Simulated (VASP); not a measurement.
# GaTc (P-6m2) in VASP: a series of runs

The runs below take GaTc through single point, with LDA.

All numbers are computed with VASP 6.6.1; they aren't measurements. Logs are shortened: lines on timing, memory, paths and dates and some standing lists are left out, and cuts for length are marked.

### Step 1. The cell of the first run

It takes space group P-6m2 (No. 187, hexagonal). The conventional cell has a = 2.907 Å, b = 2.907 Å, c = 3.944 Å, α = 90.00°, β = 90.00°, γ = 120.00°. Within 3.4 Å of Ga (site symmetry -6m2) lie 6 Tc at 2.59 Å and 6 Ga at 2.91 Å. Within 3.4 Å of Tc (site symmetry -6m2) lie 6 Ga at 2.59 Å and 6 Tc at 2.91 Å.

### Step 2. Single point, LDA

INCAR reads:

```
SYSTEM = GaTc
ALGO     = Normal         ! electronic algorithm
EDIFF    = 1E-6           ! SCF threshold, eV
ENCUT    = 520            ! plane-wave cutoff, eV
ISIF     = 2              ! what is computed and relaxed
ISMEAR   = -1             ! smearing method
LASPH    = .TRUE.         ! aspherical terms in the spheres
LCHARG   = .FALSE.        ! write CHGCAR
LREAL    = .FALSE.        ! projectors in reciprocal space
LWAVE    = .FALSE.        ! write WAVECAR
NBANDS   = 20             ! bands
NELM     = 60             ! most SCF steps
PREC     = Accurate       ! precision mode
SIGMA    = 0.1            ! smearing width, eV
```

KPOINTS reads:

```
k-points
0
G
  14 14 9
  0 0 0
```

POSCAR reads:

```
GaTc
1.0
    2.9065178333      0.0000000000      0.0000000000
   -1.4532589167      2.5171182333      0.0000000000
    0.0000000000      0.0000000000      3.9437404999
Ga Tc
1 1
Direct
    0.6666666667      0.3333333333      0.5000000000
    0.3333333333      0.6666666667      0.0000000000
```

Potentials or basis: VASP PAW LDA potentials, release 64 (Ga_d, Tc_pv).

Started as:

```bash
$ cat potpaw_LDA.64/Ga_d/POTCAR potpaw_LDA.64/Tc_pv/POTCAR > POTCAR
$ mpirun -np 1 vasp_std > vasp.out
```

OUTCAR:

```text
SYSTEM = GaTc
   EDIFF = 1E-6
   ENCUT = 520
   ISIF = 2
   ISMEAR = -1
   LASPH = .TRUE.
   LREAL = .FALSE.
   NELM = 60
   PREC = Accurate

 ion  position               nearest neighbor table
   1  0.667  0.333  0.500-   2 2.59   2 2.59   2 2.59   2 2.59   2 2.59   2 2.59
   2  0.333  0.667  0.000-   1 2.59   1 2.59   1 2.59   1 2.59   1 2.59   1 2.59

  LATTYP: Found a hexagonal cell.
 ALAT       =     2.9065178333
 C/A-ratio  =     1.3568609333

  Lattice vectors:

 A1 = (   2.9065178333,   0.0000000000,   0.0000000000)
 A2 = (  -1.4532589167,   2.5171182333,   0.0000000000)
 A3 = (   0.0000000000,   0.0000000000,   3.9437404999)

Analysis of symmetry for initial positions (statically):
=====================================================================
 Subroutine PRICEL returns:
 Original cell was already a primitive cell.

 Routine SETGRP: Setting up the symmetry group for a
 hexagonal supercell.

 Subroutine GETGRP returns: Found 12 space group operations
 (whereof 12 operations were pure point group operations)
 out of a pool of 24 trial point group operations.

The static configuration has the point symmetry D_3h.

Analysis of symmetry for dynamics (positions and initial velocities):
=====================================================================
 Subroutine PRICEL returns:
 Original cell was already a primitive cell.

 Routine SETGRP: Setting up the symmetry group for a
 hexagonal supercell.

 Subroutine GETGRP returns: Found 12 space group operations
 (whereof 12 operations were pure point group operations)
 out of a pool of 24 trial point group operations.

The dynamic configuration has the point symmetry D_3h.

 Subroutine INISYM returns: Found 12 space group operations
 (whereof 12 operations are pure point group operations),
 and found     1 'primitive' translations

----------------------------------------------------------------------------------------

                                     Primitive cell

  volume of cell :      28.8526

  direct lattice vectors                    reciprocal lattice vectors
     2.906517833  0.000000000  0.000000000     0.344054314  0.198639855  0.000000000
    -1.453258917  2.517118233  0.000000000     0.000000000  0.397279709  0.000000000
     0.000000000  0.000000000  3.943740500     0.000000000  0.000000000  0.253566379

  length of vectors
     2.906517833  2.906517793  3.943740500     0.397279704  0.397279709  0.253566379

  position of ions in fractional coordinates (direct lattice)
     0.666666667  0.333333333  0.500000000
     0.333333333  0.666666667  0.000000000

  ion indices of the primitive-cell ions
   primitive index   ion index
                 1           1
                 2           2

----------------------------------------------------------------------------------------

 KPOINTS: k-points

Automatic generation of k-mesh.
 Grid dimensions read from file:
 generate k-points for:   14   14    9

 Generating k-lattice:

  Cartesian coordinates                     Fractional coordinates (reciprocal lattice)
     0.024575308  0.014188561  0.000000000     0.071428571  0.000000000  0.000000000
     0.000000000  0.028377122  0.000000000     0.000000000  0.071428571  0.000000000
     0.000000000  0.000000000  0.028174042     0.000000000  0.000000000  0.111111111

  Length of vectors
     0.028377122  0.028377122  0.028174042

  Shift w.r.t. Gamma in fractional coordinates (k-lattice)
     0.000000000  0.000000000  0.000000000

 Subroutine IBZKPT returns following result:
 ===========================================

 Found    120 irreducible k-points:

 Following reciprocal coordinates:
            Coordinates               Weight
  0.000000  0.000000  0.000000      1.000000
  0.071429  0.000000  0.000000      6.000000
  0.142857 -0.000000  0.000000      6.000000
  0.214286  0.000000  0.000000      6.000000
  0.285714 -0.000000  0.000000      6.000000
  0.357143 -0.000000  0.000000      6.000000
[... 16 lines left out ...]
  0.285714  0.285714  0.000000      6.000000
  0.357143  0.285714  0.000000      6.000000
 [... further k-points ...]
   k-points           NKPTS =    120   k-points in BZ     NKDIM =    120   number of bands    NBANDS=     20
   number of dos      NEDOS =    301   number of ions     NIONS =      2
   total plane-waves  NPLWV =  17280
   dimension x,y,z NGX =    24 NGY =   24 NGZ =   30
   dimension x,y,z NGXF=    48 NGYF=   48 NGZF=   60
   ions per type =               1   1
   NGX,Y,Z   is equivalent  to a cutoff of  13.73, 13.73, 12.65 a.u.
   NGXF,Y,Z  is equivalent  to a cutoff of  27.45, 27.45, 25.29 a.u.
 SYSTEM =  GaTc
   PREC   = accura    normal or accurate (medium, high low for compatibility)
   ISTART =      0    job   : 0-new  1-cont  2-samecut
   ICHARG =      2    charge: 1-file 2-atom 10-const
   ISPIN  =      1    spin polarized calculation?
   LNONCOLLINEAR =      F non collinear calculations
   LSORBIT =      F    spin-orbit coupling
   LASPH  =      T    aspherical Exc in radial PAW
   ENCUT  =  520.0 eV  38.22 Ry    6.18 a.u.   5.40  5.40  7.33*2*pi/ulx,y,z
   NELM   =     60;   NELMIN=  2; NELMDL= -5     # of ELM steps
   EDIFF  = 0.1E-05   stopping-criterion for ELM
   LREAL  =      F    real-space projection
   EDIFFG = 0.1E-04   stopping-criterion for IOM
   NSW    =      0    number of steps for IOM
   IBRION =     -1    ionic relax: 0-MD 1-quasi-New 2-CG
   NFREE  =      0    steps in history (QN), initial steepest desc. (CG)
   ISIF   =      2    stress and relaxation
   ISYM   =      2    0-nonsym 1-usesym 2-fastsym
   POTIM  = 0.5000    time-step for ionic-motion
   TEBEG  =    0.0;   TEEND  =   0.0 temperature during run
   PSTRESS=    0.0 pullay stress
   NELECT =      26.0000    total number of electrons
   NUPDOWN=      -1.0000    fix difference up-down
   EMIN   =  10.00;   EMAX   =-10.00  energy-range for DOS
   EFERMI =   0.00;   METHOD = LEGACY
   ISMEAR =    -1;   SIGMA  =   0.10  broadening in eV -4-tet -1-fermi 0-gaus
   EFERMI_NEDOS =   21; number of points for ismear=-14 and -15
   IALGO  =     38    algorithm
   IMIX   =      4    mixing-type and parameters
     AMIX     =   0.40;   BMIX     =  1.00
     AMIX_MAG =   1.60;   BMIX_MAG =  1.00
  volume/ion in A,a.u.               =      14.43        97.35
  Fermi-wavevector in a.u.,A,eV,Ry     =   1.581264  2.988155 34.019938  2.500395
  Thomas-Fermi vector in A             =   2.681366
   LORBIT       =      0    0 simple, 1 ext, 2 COOP (PROOUT), +10 PAW based schemes
   GGA     = CA    functional components
   LHFCALC =     F    Hartree Fock is set to
   AEXX    =    0.0000 exact exchange contribution
   IVDW    =     0    specifies the selected vdW correction
   LEPSILON=     F    determine dielectric tensor
   LRPA    =     F    only Hartree local field effects (RPA)
 non-spin polarized calculation
  energy-cutoff  :      520.00
  volume of cell :       28.85
 maximum number of plane-waves:       818
 NGX is ok and might be reduce to    24
   NGX = 11   NGY = 11   NGZ = 15

 number of electron      25.9999989 magnetization

 Free energy of the ion-electron system (eV)
  ---------------------------------------------------
  ext. energy  EPLUGINS =         0.00000000
  ---------------------------------------------------
  free energy    TOTEN  =       -15.52888773 eV

  energy without entropy =      -15.47414488  energy(sigma->0) =      -15.50151630

 E-fermi :   9.7823     XC(G=0): -13.3712

 val. band max:        9.7721340127   @ k =   0.1429   0.0714   0.4444
 cond. band min:       9.7867188024   @ k =   0.3571   0.0714   0.0000
 fundamental gap:      0.0145847897
 Fermi energy:         9.7822680225

 k-point     1 :       0.0000    0.0000    0.0000
  band No.  band energies     occupation
      1     -28.6656      2.00000
      2     -28.3688      2.00000
      3     -28.3688      2.00000
      4      -4.7994      2.00000
      5      -4.7584      2.00000
      6      -4.7584      2.00000
[... 12 lines left out ...]
     19      22.5380      0.00000
     20      25.7948      0.00000

 k-point     2 :       0.0714    0.0000    0.0000
  band No.  band energies     occupation
      1     -28.6615      2.00000
      2     -28.3968      2.00000
      3     -28.3753      2.00000
      4      -4.7911      2.00000
      5      -4.7614      2.00000
      6      -4.7458      2.00000
[... 12 lines left out ...]
     19      22.9407      0.00000
     20      25.9197      0.00000

 k-point     3 :       0.1429   -0.0000    0.0000
  band No.  band energies     occupation
      1     -28.6500      2.00000
      2     -28.4749      2.00000
      3     -28.3936      2.00000
      4      -4.7970      2.00000
      5      -4.7421      2.00000
      6      -4.7103      2.00000
[... 12 lines left out ...]
     19      23.3258      0.00000
     20      26.2732      0.00000

 k-point     4 :       0.2143    0.0000    0.0000
  band No.  band energies     occupation
      1     -28.6334      2.00000
      2     -28.5864      2.00000
      3     -28.4199      2.00000
      4      -4.8267      2.00000
      5      -4.6969      2.00000
      6      -4.6586      2.00000
[... 12 lines left out ...]
     19      23.4563      0.00000
     20      24.7491      0.00000

 k-point     5 :       0.2857   -0.0000    0.0000
  band No.  band energies     occupation
      1     -28.7084      2.00000
      2     -28.6148      2.00000
      3     -28.4489      2.00000
      4      -4.8625      2.00000
      5      -4.6888      2.00000
      6      -4.6483      2.00000
[... 12 lines left out ...]
     19      23.3604      0.00000
     20      23.5856      0.00000

 k-point     6 :       0.3571   -0.0000    0.0000
  band No.  band energies     occupation
      1     -28.8167      2.00000
      2     -28.5981      2.00000
      3     -28.4750      2.00000
      4      -4.8957      2.00000
      5      -4.7206      2.00000
      6      -4.6437      2.00000
[... 12 lines left out ...]
     19      22.8168      0.00000
     20      23.0885      0.00000

 k-point     7 :       0.4286    0.0000    0.0000
  band No.  band energies     occupation
      1     -28.8908      2.00000
      2     -28.5865      2.00000
      3     -28.4930      2.00000
      4      -4.9190      2.00000
      5      -4.7429      2.00000
      6      -4.6520      2.00000
[... 12 lines left out ...]
     19      22.4351      0.00000
     20      22.5412      0.00000
[... 277 lines left out ...]
 k-point    20 :       0.2143    0.2143    0.0000
  band No.  band energies     occupation
      1     -28.7824      2.00000
      2     -28.5938      2.00000
      3     -28.5467      2.00000
      4      -4.8048      2.00000
      5      -4.7265      2.00000
      6      -4.6873      2.00000
[... 12 lines left out ...]
     19      22.7029      0.00000
     20      26.4813      0.00000

 k-point    21 :       0.2857    0.2143    0.0000
  band No.  band energies     occupation
      1     -28.8223      2.00000
      2     -28.5986      2.00000
      3     -28.5824      2.00000
      4      -4.8018      2.00000
      5      -4.7482      2.00000
      6      -4.6600      2.00000
[... 12 lines left out ...]
     19      22.2339      0.00000
     20      24.8405      0.00000

 k-point    22 :       0.3571    0.2143    0.0000
  band No.  band energies     occupation
      1     -28.8414      2.00000
      2     -28.6302      2.00000
      3     -28.5760      2.00000
      4      -4.8044      2.00000
      5      -4.7606      2.00000
      6      -4.6651      2.00000
[... 12 lines left out ...]
     19      21.9220      0.00000
     20      23.5624      0.00000

 k-point    23 :       0.2857    0.2857    0.0000
  band No.  band energies     occupation
      1     -28.8106      2.00000
      2     -28.6692      2.00000
      3     -28.5751      2.00000
      4      -4.7620      2.00000
      5      -4.7576      2.00000
      6      -4.6667      2.00000
[... 12 lines left out ...]
     19      21.7384      0.00000
     20      23.7410      0.00000

 k-point    24 :       0.3571    0.2857    0.0000
  band No.  band energies     occupation
      1     -28.7925      2.00000
      2     -28.7084      2.00000
      3     -28.5725      2.00000
      4      -4.7671      2.00000
      5      -4.7373      2.00000
      6      -4.6691      2.00000
[... 12 lines left out ...]
     19      21.2932      0.00000
     20      22.6384      0.00000

 [... further k-points ...]

------------------------ aborting loop because EDIFF is reached ----------------------------------------

  FORCE on cell =-STRESS in cart. coord.  units (eV):
  Direction    XX          YY          ZZ          XY          YZ          ZX
  --------------------------------------------------------------------------------------
  -------------------------------------------------------------------------------------
  Total       -1.4623853     -1.4623852     -0.1035271      0.0000000      0.0000000      0.0000000
  in kB      -81.2058763    -81.2058733     -5.7488357      0.0000000      0.0000000      0.0000000
  external PRESSURE =     -56.0535284 kB  Pullay stress =       0.0000000 kB

 VOLUME and BASIS-vectors are now :
 -----------------------------------------------------------------------------
  energy-cutoff  :      520.00
  volume of cell :       28.85
      direct lattice vectors                 reciprocal lattice vectors
     2.906517833  0.000000000  0.000000000     0.344054314  0.198639855  0.000000000
    -1.453258917  2.517118233  0.000000000     0.000000000  0.397279709  0.000000000
     0.000000000  0.000000000  3.943740500     0.000000000  0.000000000  0.253566379

 POSITION                                       TOTAL-FORCE (eV/Angst)
 -----------------------------------------------------------------------------------
      1.45326      0.83904      1.97187         0.000000     -0.000000      0.000000
     -0.00000      1.67808      0.00000        -0.000000      0.000000      0.000000
 -----------------------------------------------------------------------------------
    total drift:                                0.000000      0.000000      0.000000

  FREE ENERGIE OF THE ION-ELECTRON SYSTEM (eV)
  ---------------------------------------------------
  free  energy   TOTEN  =       -15.5288877312 eV

  energy  without entropy=      -15.4741448752  energy(sigma->0) =      -15.50151630
```

Run time: 51 s. Hardware: 1 thread of AMD EPYC 7R43 (Zen 3), shared host; peak memory 0.15 GiB.

Results:

```yaml
Free_energy: -15.5289 eV
Pressure: -5.6 GPa
Band_gap_on_the_k_mesh: zero (bands 13 and 14 overlap by 0.69 eV)
```

Levels at points of the mesh, in eV from the Fermi level:
```csv
k point,band 11,band 12,band 13,band 14,band 15,band 16
"(0.00, 0.00, 0.00)",-1.26,-1.26,-0.27,0.72,0.72,7.34
"(0.50, 0.00, 0.00)",-3.54,-2.97,0.11,2.31,3.97,6.31
```

Caveat: the stress differs along the axes, from -8 to -1 GPa.

(Continued in part 2 of 2.)

The gap in the log of VASP goes by the Fermi energy; the results here count the filled bands.